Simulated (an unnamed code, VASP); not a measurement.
**WSe2: VASP beside the unnamed code**

```xyz
6
Lattice="3.2900 0.0000 0.0000 -1.6450 2.8492 0.0000 0.0000 0.0000 12.9700" Properties=species:S:1:pos:R:3 pbc="T T T"
W     0.0000    1.8995    3.2425
W     1.6450    0.9497    9.7275
Se   -0.3182    2.2177    8.0544
Se    1.6450    0.9497    1.5694
Se    0.0000    1.8995   11.4006
Se    1.6450    0.9497    4.9156
```

Alike in both runs: task single point; functional PBE; k mesh 12 × 12 × 2; occupations gaussian, width 0.05 eV; no spin polarisation.

|  | VASP | unnamed code |
| --- | --- | --- |
| version | VASP 6.6.1 | unnamed code |
| potentials or method | VASP PAW PBE potentials, release 64 (W_sv, Se) | scalar-relativistic, plane waves, PAW |
| plane-wave cutoff (eV) | 520 | 420 |
| valence electrons in the cell | 52 | 92 |

```tsv
	VASP	unnamed code	unnamed code less VASP
gap on the k mesh at the Fermi level (eV)	0.88	0.88	+0.004
least direct gap on the mesh (eV)	1.21	1.22	+0.004
pressure (GPa)	6.2	5.9	-0.33
traceless stress, the component that is largest in VASP (GPa)	5.63	5.61	-0.025
rms of the force components (eV/Å)	1.246	1.236	-0.0092
```

Atom by atom the forces differ by 0.024 eV/Å (rms over components). VASP's potentials hold 52 valence electrons a cell and the unnamed code's 92, so a difference there can come from the potentials and not from the codes.

Spin-orbit coupling is off throughout.

Time and hardware:

- unnamed code: 55 s of wall time on 2 threads of an Arm Neoverse V1, started by `dft run input.yaml --threads 2 --pin off --max-ram 5120MiB --backend cpu --events-out ev --progress --plain --runs-dir out`.

Each run was timed once on a host shared with other jobs, which can slow it. A run may also have computed things that aren't shown. The unnamed code was a development build.
